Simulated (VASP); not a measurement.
# TiB2 (P6/mmm) in VASP: settings compared

Aim: see how the results for TiB2 move with the level of theory and the settings. Levels: LDA, PBEsol. Tasks: elastic constants, single point.

Program: VASP 6.6.1. These are calculated values, not measurements. Logs are shortened: lines on timing, memory, paths and dates and some standing lists are left out, and cuts for length are marked.

### Step 1. The cell of the first run

The structure is hexagonal, space group P6/mmm (No. 191). The conventional cell has a = 3.029 Å, b = 3.029 Å, c = 3.228 Å, α = 90.00°, β = 90.00°, γ = 120.00°. Ti (site symmetry 6/mmm) has 12 B at 2.38 Å and 6 Ti at 3.03 Å within 3.1 Å. B (site symmetry -6m2) has 3 B at 1.75 Å and 6 Ti at 2.38 Å within 2.4 Å.

### Step 2. Elastic constants, LDA

Contents of INCAR:

```
PREC = Accurate
ENCUT = 600
EDIFF = 1E-8
ISMEAR = -1
SIGMA = 0.05
LREAL = False
LASPH = True
NELM = 100
ALGO = Normal
ISIF = 3
LWAVE = False
LCHARG = False
GGA = CA
IBRION = 6
NFREE = 2
POTIM = 0.015
NSW = 1
```

Contents of KPOINTS:

```
regular mesh
0
Gamma
  7 7 6
```

Contents of POSCAR:

```
TiB2
1.0
    3.0292000000      0.0000000000      0.0000000000
   -1.5146000000      2.6233641531      0.0000000000
    0.0000000000      0.0000000000      3.2284000000
Ti B
1 2
Direct
    0.0000000000      0.0000000000      0.0000000000
    0.6666666667      0.3333333333      0.5000000000
    0.3333333333      0.6666666667      0.5000000000
```

Potentials or basis: VASP PAW LDA potentials, release 64 (Ti_sv, B).

The run is started by

```bash
$ cat potpaw_LDA.64/Ti_sv/POTCAR potpaw_LDA.64/B/POTCAR > POTCAR
$ mpirun -np 1 vasp_std > vasp.out
```

OUTCAR:

```text
PREC = Accurate
   ENCUT = 600
   EDIFF = 1E-8
   ISMEAR = -1
   LREAL = False
   LASPH = True
   NELM = 100
   ISIF = 3
   GGA = CA
   IBRION = 6
   NFREE = 2
   POTIM = 0.015
   NSW = 1

 ion  position               nearest neighbor table
   1  0.000  0.000  0.000-   2 2.38   3 2.38   2 2.38   3 2.38   3 2.38   3 2.38   2 2.38   2 2.38
                             2 2.38   2 2.38   3 2.38   3 2.38
   2  0.667  0.333  0.500-   3 1.75   3 1.75   3 1.75   1 2.38   1 2.38   1 2.38   1 2.38   1 2.38
                             1 2.38
   3  0.333  0.667  0.500-   2 1.75   2 1.75   2 1.75   1 2.38   1 2.38   1 2.38   1 2.38   1 2.38
                             1 2.38

  LATTYP: Found a hexagonal cell.
 ALAT       =     3.0292000000
 C/A-ratio  =     1.0657599366

  Lattice vectors:

 A1 = (   3.0292000000,   0.0000000000,   0.0000000000)
 A2 = (  -1.5146000000,   2.6233641531,   0.0000000000)
 A3 = (   0.0000000000,   0.0000000000,   3.2284000000)

Analysis of symmetry for initial positions (statically):
=====================================================================
 Subroutine PRICEL returns:
 Original cell was already a primitive cell.

 Routine SETGRP: Setting up the symmetry group for a
 hexagonal supercell.

 Subroutine GETGRP returns: Found 24 space group operations
 (whereof 24 operations were pure point group operations)
 out of a pool of 24 trial point group operations.

The static configuration has the point symmetry D_6h.

Analysis of symmetry for dynamics (positions and initial velocities):
=====================================================================
 Subroutine PRICEL returns:
 Original cell was already a primitive cell.

 Routine SETGRP: Setting up the symmetry group for a
 hexagonal supercell.

 Subroutine GETGRP returns: Found 24 space group operations
 (whereof 24 operations were pure point group operations)
 out of a pool of 24 trial point group operations.

The dynamic configuration has the point symmetry D_6h.
[... 733 lines left out ...]
     11      13.0076      0.00000
     12      13.4142      0.00000
     13      14.8673      0.00000

 [... further k-points ...]

------------------------ aborting loop because EDIFF is reached ----------------------------------------

  FORCE on cell =-STRESS in cart. coord.  units (eV):
  Direction    XX          YY          ZZ          XY          YZ          ZX
  --------------------------------------------------------------------------------------
  -------------------------------------------------------------------------------------
  Total       -1.5891152     -1.5891152     -1.9936095     -0.0000000      0.0000000      0.0000000
  in kB      -99.2412181    -99.2412181   -124.5021367     -0.0000000      0.0000000      0.0000000
  external PRESSURE =    -107.6615243 kB  Pullay stress =       0.0000000 kB
[... 18 lines left out ...]
  FREE ENERGIE OF THE ION-ELECTRON SYSTEM (eV)
  ---------------------------------------------------
  free  energy   TOTEN  =       -26.8809157295 eV

  energy  without entropy=      -26.8785859541  energy(sigma->0) =      -26.87975084

 INTERNAL STRAIN TENSORS FROM STRAINED CELLS
 ============================================

 INTERNAL STRAIN TENSOR FOR ION    1 for displacements in x,y,z  (eV/Angst):
          X           Y           Z          XY          YZ          ZX
  --------------------------------------------------------------------------------
  x     0.00000    -0.00000    -0.00000     0.00000     0.00000     0.00000
  y     0.00000     0.00000     0.00000     0.00000     0.00000     0.00000
  z     0.00000     0.00000     0.00000     0.00000     0.00000     0.00000

 INTERNAL STRAIN TENSORS FROM DISPLACED ATOMS
 ============================================

 INTERNAL STRAIN TENSOR FOR ION    1 for displacements in x,y,z  (eV/Angst):
          X           Y           Z          XY          YZ          ZX
  --------------------------------------------------------------------------------
  x     0.00000     0.00000     0.00000     0.00000     0.00000     0.00000
  y     0.00000     0.00000     0.00000     0.00000     0.00000     0.00000
  z     0.00000     0.00000     0.00000     0.00000     0.00000     0.00000

 INTERNAL STRAIN TENSOR FOR ION    3 for displacements in x,y,z  (eV/Angst):
          X           Y           Z          XY          YZ          ZX
  --------------------------------------------------------------------------------
  x    -0.00000    -0.00000     0.00000    -2.66545     0.00000     0.00000
  y    -2.66545     2.66545     0.00000    -0.00000     0.00000     0.00000
  z     0.00000     0.00000     0.00000     0.00000     0.00000     0.00000

 Eigenvectors and eigenvalues of the dynamical matrix
 ----------------------------------------------------

   1 f  =   26.365449 THz   165.659005 2PiTHz  879.456729 cm-1   109.038688 meV
             X         Y         Z           dx          dy          dz
      0.000000  0.000000  0.000000     0.000000   -0.000000    0.000000
      1.514600  0.874455  1.614200    -0.707107   -0.000000   -0.000000
     -0.000000  1.748909  1.614200     0.707107    0.000000    0.000000
[... 43 lines left out ...]
   9 f/i=    0.004511 THz     0.028346 2PiTHz    0.150486 cm-1     0.018658 meV
             X         Y         Z           dx          dy          dz
      0.000000  0.000000  0.000000     0.000000    0.000000   -0.829826
      1.514600  0.874455  1.614200     0.000000    0.000000   -0.394581
     -0.000000  1.748909  1.614200     0.000000    0.000000   -0.394581

--------------------------------------------------------------------------------------------------------

 ELASTIC MODULI CONTR FROM IONIC RELAXATION (kBar)
 Direction    XX          YY          ZZ          XY          YZ          ZX
 --------------------------------------------------------------------------------
 XX         -28.8585     28.8585      0.0000     -0.0000      0.0000      0.0000
 YY          28.8585    -28.8585      0.0000      0.0000      0.0000      0.0000
 ZZ           0.0000      0.0000      0.0000      0.0000      0.0000      0.0000
 XY          -0.0000      0.0000      0.0000    -28.8585      0.0000      0.0000
 YZ           0.0000      0.0000      0.0000      0.0000      0.0000      0.0000
 ZX           0.0000      0.0000      0.0000      0.0000      0.0000      0.0000
 --------------------------------------------------------------------------------

 TOTAL ELASTIC MODULI (kBar)
 Direction    XX          YY          ZZ          XY          YZ          ZX
 --------------------------------------------------------------------------------
 XX        6497.2626    564.0466    960.5606     -0.0000     -0.0000      0.0000
 YY         564.0466   6497.2626    960.5606      0.0000     -0.0000      0.0000
 ZZ         960.5606    960.5606   4397.6018      0.0000     -0.0000      0.0000
 XY          -0.0000      0.0000     -0.0000   2966.6080      0.0000     -0.0000
 YZ           0.0000     -0.0000     -0.0000      0.0000   2515.3657      0.0000
 ZX           0.0000      0.0000      0.0000     -0.0000      0.0000   2515.3657
 --------------------------------------------------------------------------------
```

Wall time 11 min (1 thread of AMD EPYC 7R43 (Zen 3), shared host); peak memory 0.18 GiB.

Results:

```yaml
Voigt_bulk_modulus: 238 GPa
Highest_phonon_frequency_at_Γ: 879 cm⁻¹
```

Phonon frequencies in cm⁻¹ (negative: imaginary):
```csv
q point,frequencies
"(0.000, 0.000, 0.000)",0 0 0 481 504 504 549 879 879
```

Elastic tensor in Voigt notation (GPa, in the Cartesian axes of the cell as first typed):
```
640  46  85   0   0   0
 46 640  85   0   0   0
 85  85 427   0   0   0
  0   0   0 252   0   0
  0   0   0   0 252   0
  0   0   0   0   0 297
```

Clamped-ion elastic tensor (GPa):
```
643  44  85   0   0   0
 44 643  85   0   0   0
 85  85 427   0   0   0
  0   0   0 252   0   0
  0   0   0   0 252   0
  0   0   0   0   0 300
```

Note on the elastic constants: the pressures along x, y and z are −9.9, −9.9 and −12.5 GPa, from the first "in kB" line of OUTCAR. That line isn't among those quoted here. VASP's IBRION = 6 tables leave the pressure out of the nine constants of the upper-left block (C11, C12, …, C33). This is a convention, and it matters only for a stressed cell: the moduli and the test of stability need the slopes of stress against strain, which include it. So each of those nine had the mean of the pressures along its two axes added, and the others, such as C44, are unchanged. For a stress that isn't hydrostatic this is approximate, and the constants may still be off by about 2.5 GPa. That makes C11 640 GPa in place of 650, and the Voigt bulk modulus 238 GPa in place of 248. The table in the OUTCAR excerpt is as VASP printed it.

Caveat: the cell is under stress, which shifts elastic constants.

### Step 3. Single point, PBEsol

POSCAR is that of step 2.

Contents of INCAR.step1:

```
  PREC = Accurate
  ENCUT = 520
  EDIFF = 1E-6
  ISMEAR = -1
  SIGMA = 0.05
  LREAL = F
  LASPH = T
  NELM = 100
  ALGO = Normal
  ISIF = 2
  LWAVE = F
  LCHARG = T
  LMAXMIX = 4
  GGA = PS
  NBANDS = 16
```

Contents of KPOINTS.step1:

```
regular mesh
0
Gamma
  10 10 8
```

Contents of INCAR.step2:

```
  PREC = Accurate
  ENCUT = 520
  EDIFF = 1E-6
  ISMEAR = -5
  SIGMA = 0.05
  LREAL = F
  LASPH = T
  NELM = 100
  ALGO = Normal
  ISIF = 2
  LWAVE = F
  LCHARG = F
  LMAXMIX = 4
  GGA = PS
  LORBIT = 11
  NEDOS = 2001
  ICHARG = 11
```

Contents of KPOINTS.step2:

```
regular mesh
0
Gamma
  15 15 12
```

Potentials or basis: VASP PAW PBE potentials, release 64 (Ti_sv, B).

The run is started by

```bash
$ cat potpaw_PBE.64/Ti_sv/POTCAR potpaw_PBE.64/B/POTCAR > POTCAR
$ cp INCAR.step1 INCAR
$ cp KPOINTS.step1 KPOINTS
$ mpirun -np 1 vasp_std > vasp.out
$ cp INCAR.step2 INCAR
$ cp KPOINTS.step2 KPOINTS
$ mpirun -np 1 vasp_std > vasp.out
```

OUTCAR:

```text
PREC = Accurate
   ENCUT = 520
   EDIFF = 1E-6
   ISMEAR = -5
   LREAL = F
   LASPH = T
   NELM = 100
   ISIF = 2
   GGA = PS
   LORBIT = 11
   ICHARG = 11

 ion  position               nearest neighbor table
   1  0.000  0.000  0.000-   2 2.38   3 2.38   2 2.38   3 2.38   3 2.38   3 2.38   2 2.38   2 2.38
                             2 2.38   2 2.38   3 2.38   3 2.38
   2  0.667  0.333  0.500-   3 1.75   3 1.75   3 1.75   1 2.38   1 2.38   1 2.38   1 2.38   1 2.38
                             1 2.38
   3  0.333  0.667  0.500-   2 1.75   2 1.75   2 1.75   1 2.38   1 2.38   1 2.38   1 2.38   1 2.38
                             1 2.38

  LATTYP: Found a hexagonal cell.
 ALAT       =     3.0292000000
 C/A-ratio  =     1.0657599366

  Lattice vectors:

 A1 = (   3.0292000000,   0.0000000000,   0.0000000000)
 A2 = (  -1.5146000000,   2.6233641531,   0.0000000000)
 A3 = (   0.0000000000,   0.0000000000,   3.2284000000)

Analysis of symmetry for initial positions (statically):
[... 554 lines left out ...]
      1     -46.7355      2.00000
      2     -23.3001      2.00000
      3     -23.1732      2.00000
      4     -23.1233      2.00000
      5       1.0518      2.00000
      6       1.1295      2.00000
      7       4.0717      2.00000
      8       7.1857      2.00000
      9       9.3030      2.00000
     10       9.8581      0.55216
     11      11.9007      0.00000
     12      12.5970      0.00000
     13      15.6378      0.00000

 [... further k-points ...]

------------------------ aborting loop because EDIFF is reached ----------------------------------------

  FORCE on cell =-STRESS in cart. coord.  units (eV):
  Direction    XX          YY          ZZ          XY          YZ          ZX
  --------------------------------------------------------------------------------------
  -------------------------------------------------------------------------------------
  Total       -0.5641474     -0.5641474     -1.0093748      0.0000000      0.0000000      0.0000000
  in kB      -35.2313533    -35.2313533    -63.0360772      0.0000000      0.0000000      0.0000000
  external PRESSURE =     -44.4995946 kB  Pullay stress =       0.0000000 kB

 VOLUME and BASIS-vectors are now :
 -----------------------------------------------------------------------------
  energy-cutoff  :      520.00
  volume of cell :       25.66
      direct lattice vectors                 reciprocal lattice vectors
     3.029200000  0.000000000  0.000000000     0.330120164  0.190594965  0.000000000
    -1.514600000  2.623364153  0.000000000     0.000000000  0.381189931  0.000000000
     0.000000000  0.000000000  3.228400000     0.000000000  0.000000000  0.309750960

 POSITION                                       TOTAL-FORCE (eV/Angst)
 -----------------------------------------------------------------------------------
      0.00000      0.00000      0.00000         0.000000      0.000000      0.000000
      1.51460      0.87445      1.61420         0.000000     -0.000000     -0.000000
     -0.00000      1.74891      1.61420        -0.000000      0.000000      0.000000
 -----------------------------------------------------------------------------------
    total drift:                               -0.000000      0.000000     -0.000000

  FREE ENERGIE OF THE ION-ELECTRON SYSTEM (eV)
  ---------------------------------------------------
  free  energy   TOTEN  =       -25.7824774964 eV

  energy  without entropy=      -25.7824774964  energy(sigma->0) =      -25.78247750

 total charge

# of ion       s       p       d       tot
------------------------------------------
    1        2.178   6.212   2.047  10.437
    2        0.683   1.318   0.000   2.001
    3        0.683   1.318   0.000   2.001
--------------------------------------------------
tot          3.545   8.849   2.047  14.440
```

OSZICAR.step1:

```text
N       E                     dE             d eps       ncg     rms          rms(c)
DAV:   1     0.122481917704E+03    0.12248E+03   -0.89488E+03  2240   0.127E+03
DAV:   2    -0.235384722293E+02   -0.14602E+03   -0.14075E+03  2400   0.343E+02
DAV:   3    -0.306942574228E+02   -0.71558E+01   -0.70763E+01  3272   0.735E+01
DAV:   4    -0.308517808041E+02   -0.15752E+00   -0.15746E+00  2640   0.990E+00
DAV:   5    -0.308558323693E+02   -0.40516E-02   -0.40514E-02  3328   0.136E+00    0.170E+01
DAV:   6    -0.257932411019E+02    0.50626E+01   -0.20201E+01  3160   0.487E+01    0.383E+00
DAV:   7    -0.257803469988E+02    0.12894E-01   -0.99196E-01  2416   0.114E+01    0.344E+00
DAV:   8    -0.257823608344E+02   -0.20138E-02   -0.90815E-02  3616   0.254E+00    0.682E-01
DAV:   9    -0.257787830335E+02    0.35778E-02   -0.38982E-02  2800   0.247E+00    0.247E-01
DAV:  10    -0.257782899633E+02    0.49307E-03   -0.24005E-03  2704   0.595E-01    0.604E-02
DAV:  11    -0.257783405053E+02   -0.50542E-04   -0.54957E-04  3104   0.266E-01    0.577E-02
DAV:  12    -0.257783099271E+02    0.30578E-04   -0.13050E-04  2664   0.146E-01    0.137E-02
DAV:  13    -0.257783098490E+02    0.78081E-07   -0.44427E-06  2752   0.189E-02
   1 F= -.25778310E+02 E0= -.25775154E+02  d E =-.631184E-02
```

Wall time 74 s (1 thread of Intel Xeon Platinum 8259CL at 2.50GHz (Skylake/Cascade Lake), shared host); peak memory 0.18 GiB.

What came out:

* Valence electrons inside the program's atomic spheres: Ti 10.44; B 2.00

Levels at points of the mesh, in eV from the Fermi level:
```csv
k point,band 5,band 6,band 7,band 8,band 9,band 10,band 11,band 12,band 13
"(0.00, 0.00, 0.00)",-13.56,-2.68,-2.68,-2.39,-2.24,1.81,1.81,3.59,3.59
"(0.00, 0.00, 0.50)",-11.61,-7.71,-0.61,-0.61,-0.28,-0.28,0.34,0.34,1.55
```

Caveat: the PAW data sets were made with another functional, which shifts forces and pressure a little; tetrahedron occupations give inexact forces and stress in metals.
